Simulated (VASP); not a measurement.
# EuS (Fm-3m) in VASP: density of states with PBE

Aim: the density of states of EuS with PBE.

Everything below comes from runs of VASP 6.6.1. Logs are shortened: lines on timing, memory, paths and dates and some standing lists are left out, and cuts for length are marked.

## Step 1: The cell of the first run

Symmetry: Fm-3m, No. 225, cubic system. Conventional cell: a = 5.850 Å, b = 5.850 Å, c = 5.850 Å, α = 90.00°, β = 90.00°, γ = 90.00°. Within 3.9 Å of Eu (site symmetry m-3m) lie 6 S at 2.93 Å. Within 3.9 Å of S (site symmetry m-3m) lie 6 Eu at 2.93 Å.

## Step 2: Density of states, PBE, collinear spin, ferromagnetic start

POSCAR reads:

```
EuS
1.0
    0.0000000000      2.9252338572      2.9252338572
    2.9252338572      0.0000000000      2.9252338572
    2.9252338572      2.9252338572      0.0000000000
Eu S
1 1
Direct
    0.0000000000      0.0000000000      0.0000000000
    0.5000000000      0.5000000000      0.5000000000
```

INCAR.step1 reads:

```
  PREC = Accurate
  ENCUT = 520
  EDIFF = 1E-6
  ISMEAR = 0
  SIGMA = 0.05
  LREAL = F
  LASPH = T
  NELM = 200
  ALGO = Normal
  ISIF = 2
  LWAVE = F
  LCHARG = T
  ISPIN = 2
  MAGMOM = 7.4 0
  LMAXMIX = 6
  GGA = PE
  NBANDS = 22
  GGA_COMPAT = F
  NEDOS = 2001
  LORBIT = 11
```

KPOINTS.step1 reads:

```
regular mesh
0
Gamma
  10 10 10
```

INCAR.step2 reads:

```
  PREC = Accurate
  ENCUT = 520
  EDIFF = 1E-6
  ISMEAR = -5
  SIGMA = 0.05
  LREAL = F
  LASPH = T
  NELM = 200
  ALGO = Normal
  ISIF = 2
  LWAVE = F
  LCHARG = F
  ISPIN = 2
  MAGMOM = 7.4 0
  LORBIT = 11
  LMAXMIX = 6
  GGA = PE
  NBANDS = 22
  NEDOS = 1001
  ICHARG = 11
  GGA_COMPAT = F
```

KPOINTS.step2 reads:

```
regular mesh
0
Gamma
  15 15 15
```

Potentials or basis: VASP PAW PBE potentials, release 64 (Eu, S).

Run with:

```sh
cat potpaw_PBE.64/Eu/POTCAR potpaw_PBE.64/S/POTCAR > POTCAR
cp INCAR.step1 INCAR
cp KPOINTS.step1 KPOINTS
mpirun -np 1 vasp_std > vasp.out
cp INCAR.step2 INCAR
cp KPOINTS.step2 KPOINTS
mpirun -np 1 vasp_std > vasp.out
```

OUTCAR:

```text
PREC = Accurate
   ENCUT = 520
   EDIFF = 1E-6
   ISMEAR = -5
   LREAL = F
   LASPH = T
   NELM = 200
   ISIF = 2
   ISPIN = 2
   LORBIT = 11
   GGA = PE
   ICHARG = 11

 ion  position               nearest neighbor table
   1  0.000  0.000  0.000-   2 2.93   2 2.93   2 2.93   2 2.93   2 2.93   2 2.93
   2  0.500  0.500  0.500-   1 2.93   1 2.93   1 2.93   1 2.93   1 2.93   1 2.93

  LATTYP: Found a face centered cubic cell.
 ALAT       =     5.8504677144

  Lattice vectors:

 A1 = (   0.0000000000,   2.9252338572,   2.9252338572)
 A2 = (   2.9252338572,   0.0000000000,   2.9252338572)
 A3 = (   2.9252338572,   2.9252338572,   0.0000000000)

Analysis of symmetry for initial positions (statically):
=====================================================================
 Subroutine PRICEL returns:
 Original cell was already a primitive cell.

 Routine SETGRP: Setting up the symmetry group for a
 face centered cubic supercell.

 Subroutine GETGRP returns: Found 48 space group operations
 (whereof 48 operations were pure point group operations)
 out of a pool of 48 trial point group operations.

The static configuration has the point symmetry O_h .

Analysis of symmetry for dynamics (positions and initial velocities):
=====================================================================
 Subroutine PRICEL returns:
 Original cell was already a primitive cell.

 Routine SETGRP: Setting up the symmetry group for a
 face centered cubic supercell.

 Subroutine GETGRP returns: Found 48 space group operations
 (whereof 48 operations were pure point group operations)
 out of a pool of 48 trial point group operations.

The dynamic configuration has the point symmetry O_h .

Analysis of structural, dynamic, and magnetic symmetry:
=====================================================================
 Subroutine PRICEL returns:
 Original cell was already a primitive cell.

 Routine SETGRP: Setting up the symmetry group for a
 face centered cubic supercell.

 Subroutine GETGRP returns: Found 48 space group operations
 (whereof 48 operations were pure point group operations)
 out of a pool of 48 trial point group operations.

The overall configuration has the point symmetry O_h .

 Subroutine INISYM returns: Found 48 space group operations
 (whereof 48 operations are pure point group operations),
 and found     1 'primitive' translations

----------------------------------------------------------------------------------------

                                     Primitive cell

  volume of cell :      50.0624

  direct lattice vectors                    reciprocal lattice vectors
     0.000000000  2.925233857  2.925233857    -0.170926505  0.170926505  0.170926505
     2.925233857  0.000000000  2.925233857     0.170926505 -0.170926505  0.170926505
     2.925233857  2.925233857  0.000000000     0.170926505  0.170926505 -0.170926505

  length of vectors
     4.136905394  4.136905394  4.136905394     0.296053391  0.296053391  0.296053391

  position of ions in fractional coordinates (direct lattice)
     0.000000000  0.000000000  0.000000000
     0.500000000  0.500000000  0.500000000

  ion indices of the primitive-cell ions
   primitive index   ion index
                 1           1
                 2           2

----------------------------------------------------------------------------------------

 KPOINTS: regular mesh

Automatic generation of k-mesh.
 Grid dimensions read from file:
 generate k-points for:   15   15   15

 Generating k-lattice:

  Cartesian coordinates                     Fractional coordinates (reciprocal lattice)
    -0.011395100  0.011395100  0.011395100     0.066666667  0.000000000  0.000000000
     0.011395100 -0.011395100  0.011395100     0.000000000  0.066666667  0.000000000
     0.011395100  0.011395100 -0.011395100     0.000000000  0.000000000  0.066666667

  Length of vectors
     0.019736893  0.019736893  0.019736893

  Shift w.r.t. Gamma in fractional coordinates (k-lattice)
     0.000000000  0.000000000  0.000000000

 TETIRR: Found    484 inequivalent tetrahedra from    20250

 Subroutine IBZKPT returns following result:
 ===========================================

 Found    120 irreducible k-points:

 Following reciprocal coordinates:
            Coordinates               Weight
  0.000000  0.000000  0.000000      1.000000
  0.066667  0.000000  0.000000      8.000000
  0.133333  0.000000  0.000000      8.000000
  0.200000  0.000000  0.000000      8.000000
  0.266667  0.000000  0.000000      8.000000
  0.333333  0.000000  0.000000      8.000000
[... 16 lines left out ...]
  0.133333  0.133333  0.000000      6.000000
  0.200000  0.133333  0.000000     24.000000
 [... further k-points ...]
   k-points           NKPTS =    120   k-points in BZ     NKDIM =    120   number of bands    NBANDS=     22
   number of dos      NEDOS =   1001   number of ions     NIONS =      2
   total plane-waves  NPLWV =  32768
   dimension x,y,z NGX =    32 NGY =   32 NGZ =   32
   dimension x,y,z NGXF=    64 NGYF=   64 NGZF=   64
   ions per type =               1   1
   NGX,Y,Z   is equivalent  to a cutoff of  12.86, 12.86, 12.86 a.u.
   NGXF,Y,Z  is equivalent  to a cutoff of  25.72, 25.72, 25.72 a.u.
 SYSTEM =  unknown system
   PREC   = accura    normal or accurate (medium, high low for compatibility)
   ISTART =      0    job   : 0-new  1-cont  2-samecut
   ICHARG =     11    charge: 1-file 2-atom 10-const
   ISPIN  =      2    spin polarized calculation?
   LNONCOLLINEAR =      F non collinear calculations
   LSORBIT =      F    spin-orbit coupling
   LASPH  =      T    aspherical Exc in radial PAW
   ENCUT  =  520.0 eV  38.22 Ry    6.18 a.u.   7.69  7.69  7.69*2*pi/ulx,y,z
   NELM   =    200;   NELMIN=  2; NELMDL=  0     # of ELM steps
   EDIFF  = 0.1E-05   stopping-criterion for ELM
   LREAL  =      F    real-space projection
   EDIFFG = 0.1E-04   stopping-criterion for IOM
   NSW    =      0    number of steps for IOM
   IBRION =     -1    ionic relax: 0-MD 1-quasi-New 2-CG
   NFREE  =      0    steps in history (QN), initial steepest desc. (CG)
   ISIF   =      2    stress and relaxation
   ISYM   =      2    0-nonsym 1-usesym 2-fastsym
   POTIM  = 0.5000    time-step for ionic-motion
   TEBEG  =    0.0;   TEEND  =   0.0 temperature during run
   PSTRESS=    0.0 pullay stress
   NELECT =      23.0000    total number of electrons
   NUPDOWN=      -1.0000    fix difference up-down
   EMIN   =  10.00;   EMAX   =-10.00  energy-range for DOS
   EFERMI =   0.00;   METHOD = LEGACY
   ISMEAR =    -5;   SIGMA  =   0.05  broadening in eV -4-tet -1-fermi 0-gaus
   EFERMI_NEDOS =   21; number of points for ismear=-14 and -15
   IALGO  =     38    algorithm
   IMIX   =      4    mixing-type and parameters
     AMIX     =   0.40;   BMIX     =  1.00
     AMIX_MAG =   1.60;   BMIX_MAG =  1.00
  volume/ion in A,a.u.               =      25.03       168.92
  Fermi-wavevector in a.u.,A,eV,Ry     =   1.263223  2.387146 21.711273  1.595734
  Thomas-Fermi vector in A             =   2.396591
   LORBIT       =     11    0 simple, 1 ext, 2 COOP (PROOUT), +10 PAW based schemes
   GGA     = PE    functional components
   LHFCALC =     F    Hartree Fock is set to
   AEXX    =    0.0000 exact exchange contribution
   IVDW    =     0    specifies the selected vdW correction
   LEPSILON=     F    determine dielectric tensor
   LRPA    =     F    only Hartree local field effects (RPA)
 spin polarized calculation
 Fermi weights with tetrahedron method with Bloechl corrections
  energy-cutoff  :      520.00
  volume of cell :       50.06
 maximum number of plane-waves:      1367

 number of electron      22.9999993 magnetization       6.9726906

 Free energy of the ion-electron system (eV)
  ---------------------------------------------------
  ext. energy  EPLUGINS =         0.00000000
  ---------------------------------------------------
  free energy    TOTEN  =       -19.92321625 eV

  energy without entropy =      -19.92321625  energy(sigma->0) =      -19.92321625

 E-fermi :   4.5990     XC(G=0):  -9.8980

 val. band max:        4.6059976587   @ k =   0.1333   0.1333   0.0000
 cond. band min:       4.5566436402   @ k =   0.3333   0.3333   0.0000
 fundamental gap:     -0.0493540185
 Fermi energy:         4.5989890380

 spin component 1

 k-point     1 :       0.0000    0.0000    0.0000
  band No.  band energies     occupation
      1     -36.8221      1.00000
      2     -15.5180      1.00000
      3     -15.5180      1.00000
      4     -15.5180      1.00000
      5      -9.0066      1.00000
      6       1.8093      1.00000
[... 14 lines left out ...]
     21       6.5594      0.00000
     22      12.1036      0.00000
[... 552 lines left out ...]
  band No.  band energies     occupation
      1     -36.8161      1.00000
      2     -15.6355      1.00000
      3     -15.5460      1.00000
      4     -15.5423      1.00000
      5      -8.7117      1.00000
      6       0.5122      1.00000
[... 14 lines left out ...]
     21       9.1086      0.00000
     22      13.5794      0.00000

 [... further k-points ...]

 spin component 2

 k-point     1 :       0.0000    0.0000    0.0000
  band No.  band energies     occupation
      1     -33.7524      1.00000
      2     -13.2687      1.00000
      3     -13.2687      1.00000
      4     -13.2687      1.00000
      5      -8.9885      1.00000
      6       1.9874      1.00000
[... 14 lines left out ...]
     21       9.3796      0.00000
     22      13.3428      0.00000
[... 552 lines left out ...]
  band No.  band energies     occupation
      1     -33.7440      1.00000
      2     -13.4582      1.00000
      3     -13.3054      1.00000
      4     -13.3003      1.00000
      5      -8.6387      1.00000
      6       0.6917      1.00000
[... 14 lines left out ...]
     21      10.0364      0.00000
     22      14.6954      0.00000

 [... further k-points ...]

------------------------ aborting loop because EDIFF is reached ----------------------------------------

  FORCE on cell =-STRESS in cart. coord.  units (eV):
  Direction    XX          YY          ZZ          XY          YZ          ZX
  --------------------------------------------------------------------------------------
  -------------------------------------------------------------------------------------
  Total       -0.0719166     -0.0719166     -0.0719166      0.0000000      0.0000000     -0.0000000
  in kB       -2.3015911     -2.3015911     -2.3015911      0.0000000      0.0000000     -0.0000000
  external PRESSURE =      -2.3015911 kB  Pullay stress =       0.0000000 kB

 VOLUME and BASIS-vectors are now :
 -----------------------------------------------------------------------------
  energy-cutoff  :      520.00
  volume of cell :       50.06
      direct lattice vectors                 reciprocal lattice vectors
     0.000000000  2.925233857  2.925233857    -0.170926505  0.170926505  0.170926505
     2.925233857  0.000000000  2.925233857     0.170926505 -0.170926505  0.170926505
     2.925233857  2.925233857  0.000000000     0.170926505  0.170926505 -0.170926505

 POSITION                                       TOTAL-FORCE (eV/Angst)
 -----------------------------------------------------------------------------------
      0.00000      0.00000      0.00000         0.000000      0.000000     -0.000000
      2.92523      2.92523      2.92523         0.000000      0.000000      0.000000
 -----------------------------------------------------------------------------------
    total drift:                                0.000000     -0.000000     -0.000000

  FREE ENERGIE OF THE ION-ELECTRON SYSTEM (eV)
  ---------------------------------------------------
  free  energy   TOTEN  =       -19.9232162497 eV

  energy  without entropy=      -19.9232162497  energy(sigma->0) =      -19.92321625

 total charge

# of ion       s       p       d       f       tot
--------------------------------------------------
    1        2.029   5.759   0.341   6.633  14.763
    2        1.317   2.446   0.000   0.000   3.763
--------------------------------------------------
tot          3.346   8.206   0.341   6.633  18.526

 magnetization (x)

# of ion       s       p       d       f       tot
--------------------------------------------------
    1       -0.014  -0.112   0.102   6.597   6.572
    2       -0.008  -0.069   0.000   0.000  -0.076
--------------------------------------------------
tot         -0.022  -0.181   0.102   6.597   6.496
```

It took 2 min on 1 thread of Intel Xeon 6975P-C (Granite Rapids), shared host; peak memory 0.36 GiB.

What came out:

| Quantity | Value |
| --- | --- |
| Net moment | 6.97 μB per cell |
| Site moments | Eu +6.57; S -0.08 μB |
| Valence electrons inside the program's atomic spheres | Eu 14.76; S 3.76 |

Levels at points of the mesh, in eV from the Fermi level:
Spin up:
```
           k point  band 13  band 14  band 15  band 16  band 17  band 18
(0.00, 0.00, 0.00)     0.13     0.13     0.13     1.04     1.04     1.04
```
Spin down:
```tsv
k point	band 4	band 5	band 6	band 7	band 8	band 9	band 10	band 11	band 12	band 13
(0.00, 0.00, 0.00)	-17.87	-13.59	-2.61	-2.61	-2.61	1.77	1.82	1.82	1.82	2.74
```

Caveat: spin-orbit coupling is left out, which moves the levels of the heavy elements; a cell with one magnetic atom can't hold antiferromagnetic order, which such compounds often take; without U or exact exchange the f levels are misplaced, which can close gaps and shift moments and volumes; tetrahedron occupations give inexact forces and stress in metals.
